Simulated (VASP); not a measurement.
Here is a VASP 6.6.1 calculation.

The input INCAR:

```
PREC     = Accurate       # precision mode
ENCUT    = 520            # plane-wave cutoff, eV
EDIFF    = 1E-6           # SCF threshold, eV
ISMEAR   = 0              # smearing method
SIGMA    = 0.1            # smearing width, eV
LREAL    = F              # projectors in reciprocal space
LASPH    = T              # aspherical terms in the spheres
NELM     = 60             # most SCF steps
ALGO     = Normal         # electronic algorithm
ISIF     = 2              # what is computed and relaxed
LWAVE    = F              # write WAVECAR
LCHARG   = F              # write CHGCAR
GGA      = PS             # functional
NBANDS   = 36             # bands
```

Contents of KPOINTS:

```
regular mesh
0
Gamma
  8 8 8
```

Contents of POSCAR:

```
CoSi
1.0
    4.3858255942      0.0000000000      0.0000000000
    0.0000000000      4.3858255942      0.0000000000
    0.0000000000      0.0000000000      4.3858255942
Co Si
4 4
Direct
    0.1456444670      0.1456444670      0.1456444670
    0.3543555330      0.8543555330      0.6456444670
    0.6456444670      0.3543555330      0.8543555330
    0.8543555330      0.6456444670      0.3543555330
    0.8433288428      0.8433288428      0.8433288428
    0.6566711572      0.1566711572      0.3433288428
    0.3433288428      0.6566711572      0.1566711572
    0.1566711572      0.3433288428      0.6566711572
```

Potentials or basis: VASP PAW PBE potentials, release 64 (Co, Si).

The run is started by

```sh
$ cat potpaw_PBE.64/Co/POTCAR potpaw_PBE.64/Si/POTCAR > POTCAR
$ mpirun -np 1 vasp_std > vasp.out
```

Question: Predict the pressure.

Answer: 0.2 GPa.

Question: Predict the band gap on the k mesh.

Answer: Zero (bands 26 and 27 overlap by 0.23 eV).

Question: What does it give for the largest force?

Answer: 0.008 eV/Å.

Forces on the atoms (eV/Å):
```
Co   0.005  0.005  0.005
Co  -0.005 -0.005  0.005
Co   0.005 -0.005 -0.005
Co  -0.005  0.005 -0.005
Si   0.000  0.000  0.000
Si   0.000  0.000  0.000
Si   0.000  0.000  0.000
Si   0.000  0.000  0.000
```

Caveat: the PAW data sets were made with another functional, which shifts forces and pressure a little; the run has no spin polarisation. Spin polarisation is off, so any magnetic state and its effect on volume and gap are missing.

Run time: the PBEsol single point behind this (8 atoms in its input) needed 69 s on one MPI rank of Intel Xeon 6975P-C (Granite Rapids). The host was shared with other jobs, which can slow a run.
